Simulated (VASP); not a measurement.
A run of VASP 6.6.1:

File INCAR:

```
SYSTEM = Si
ALGO = Normal
EDIFF = 1E-6
ENCUT = 500
GGA = CA
GGA_COMPAT = .False.
ISIF = 2
ISMEAR = 0
LASPH = .True.
LCHARG = .False.
LREAL = .False.
LWAVE = .False.
NBANDS = 11
NELM = 120
PREC = Accurate
SIGMA = 0.01
```

The input KPOINTS:

```
k-points
0
Gamma
  12 12 12
  0 0 0
```

File POSCAR:

```
Si
1.0
    0.0000000000      2.7507277814      2.7507277814
    2.7507277814      0.0000000000      2.7507277814
    2.7507277814      2.7507277814      0.0000000000
Si
2
Direct
    0.0000000000      0.0000000000      0.0000000000
    0.2500000000      0.2500000000      0.2500000000
```

Potentials or basis: VASP PAW LDA potentials, release 64 (Si).

Command:

```console
$ cat potpaw_LDA.64/Si/POTCAR > POTCAR
$ mpirun -np 1 vasp_std > vasp.out
```

Hardware: 1 thread of Intel(R) Xeon(R) Processor (Emerald Rapids), with other jobs on the host.

How long does it take, and how much memory?

It took 23 s on 1 thread of Intel(R) Xeon(R) Processor (Emerald Rapids), with other jobs on the host, peak memory 0.14 GiB. Counts: scf iterations 11, k points 72.
